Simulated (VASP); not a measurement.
A run of VASP 6.6.1 is set up as follows.

File POSCAR:

```
Ca
1.0
   -2.2020730000      2.2119970000      2.1133790000
    2.2781150000     -2.2917850000      2.2698540000
    2.1270430000      2.2167550000     -2.1934970000
Ca
1
Direct
    0.5000000000      0.5000000000      0.0000000000
```

The input INCAR.step1:

```
PREC = Accurate
ENCUT = 520
ISMEAR = 0
SIGMA = 0.05
LREAL = False
LASPH = True
NELM = 60
NBANDS = 11
GGA = PE
ALGO = Normal
EDIFF = 1E-4
LWAVE = True
LCHARG = False
```

Contents of INCAR.step2:

```
PREC = Accurate
ENCUT = 520
EDIFF = 1E-6
ISMEAR = 0
SIGMA = 0.05
LREAL = False
LASPH = True
NELM = 60
ALGO = Normal
ISIF = 2
LWAVE = False
LCHARG = True
METAGGA = R2SCAN
LMIXTAU = True
IVDW = 12
VDW_S6 = 1.0
VDW_S8 = 0.78981345
VDW_A1 = 0.49484001
VDW_A2 = 5.73083694
LELF = True
LVHAR = True
NBANDS = 11
ISTART = 1
```

The input KPOINTS:

```
Automatic mesh
0
Gamma
  7 7 7
```

Potentials or basis: VASP PAW PBE potentials, release 64 (Ca_sv).

Command:

```bash
$ cat potpaw_PBE.64/Ca_sv/POTCAR > POTCAR
$ cp INCAR.step1 INCAR
$ mpirun -np 1 vasp_std > vasp.out
$ cp INCAR.step2 INCAR
$ mpirun -np 1 vasp_std > vasp.out
```

Q: Estimate the dispersion energy per atom.

A: -0.106 eV.

Q: What does it give for the band gap on the k mesh?

A: Zero (bands 5 and 6 overlap by 0.56 eV).

Stress tensor (GPa, compression positive):
```
-0.12  0.51 -0.37
 0.51 -0.04  0.45
-0.37  0.45 -0.25
```

Caveat: three body term missing; the PAW data sets were made with another functional, which shifts forces and pressure a little.

The r2SCAN+D3(BJ) single point behind this took 3.1 min on one MPI rank of Intel Xeon Platinum 8375C (Ice Lake). The host was shared with other jobs.
